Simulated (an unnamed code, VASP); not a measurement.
## PbSe: VASP beside the unnamed code

```xyz
2
Lattice="0.0000 3.1089 3.1089 3.1089 0.0000 3.1089 3.1089 3.1089 0.0000" Properties=species:S:1:pos:R:3 pbc="T T T"
Pb    0.0000    0.0000    0.0000
Se    3.1089    3.1089    3.1089
```

Alike in both runs: task single point; functional PBE; k mesh 10 × 10 × 10; occupations gaussian, width 0.02 eV; no spin polarisation.

```csv
,VASP,unnamed code
version,VASP 6.6.1,unnamed code
potentials or method,"VASP PAW PBE potentials, release 64 (Pb_d, Se)","scalar-relativistic, plane waves, PAW"
plane-wave cutoff (eV),500,420
valence electrons in the cell,20,30
```

```csv
,VASP,unnamed code,unnamed code less VASP
gap on the k mesh at the Fermi level (eV),0.44,0.44,+0.003
least direct gap on the mesh (eV),0.44,0.44,+0.003
pressure (GPa),0.0,0.0,+0.02
```

VASP's potentials hold 20 valence electrons a cell and the unnamed code's 30, so a difference there can come from the potentials and not from the codes.

Spin-orbit coupling is off throughout.

Time and hardware:

|  | VASP | unnamed code |
| --- | --- | --- |
| wall time | not given | 2 s |
| run on | 1 core | 2 threads |
| processor | Intel Xeon 8481C | AMD EPYC 7R13 (Zen 3) |
| launch command | `mpirun -np 1 vasp_std > vasp.out` | `dft run input.yaml --threads 2 --pin off --max-ram 32768MiB --backend cpu --events-out ev --progress --plain --runs-dir out` |

Each run was timed once on a shared host, so it is rough. A run may also have computed things that aren't shown. The unnamed code was a development build. These times show the scale of the cost.
